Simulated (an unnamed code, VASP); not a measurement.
# SnO2: VASP beside the unnamed code

```
Sn O
1.0
     3.08991    0.00000    0.00000
    -1.54495    2.67594    0.00000
     0.00000    0.00000   22.42146
Sn O
2 4
Cartesian
  0.0000 0.0000 5.7304
  0.5150 3.5679 10.6611
  0.0000 1.7840 6.9607
  0.0000 1.7840 4.5000
  0.5150 1.7840 11.8915
  0.5150 1.7840 9.4307
```

Alike in both runs: task single point; functional PBE; dispersion D3(BJ); k mesh 9 × 9 × 1; occupations gaussian, width 0.05 eV; no spin polarisation.

```csv
,VASP,unnamed code
version,VASP 6.6.1,unnamed code
potentials or method,"VASP PAW PBE potentials, release 64 (Sn_d, O)","scalar-relativistic, plane waves, PAW"
plane-wave cutoff (eV),520,420
valence electrons in the cell,52,52
```

```tsv
	VASP	unnamed code	unnamed code less VASP
gap on the k mesh at the Fermi level (eV)	0.07	0.10	+0.030
least direct gap on the mesh (eV)	0.74	0.77	+0.028
rms of the force components (eV/Å)	0.112	0.132	+0.0201
```

Time and hardware:

|  | VASP | unnamed code |
| --- | --- | --- |
| wall time | not given | 19 s |
| run on | 1 core | 1 thread |
| processor | virtual AMD Turin | Arm Neoverse V2 |
| launch command | `mpirun -np 1 vasp_std > vasp.out` | `dft run input.yaml --threads 1 --pin off --max-ram 3072MiB --backend cpu --events-out ev --progress --plain --runs-dir out` |

Each time is that of a single run on a shared host, so it is rough. A run may also have computed things that aren't shown. The unnamed code was a development build.
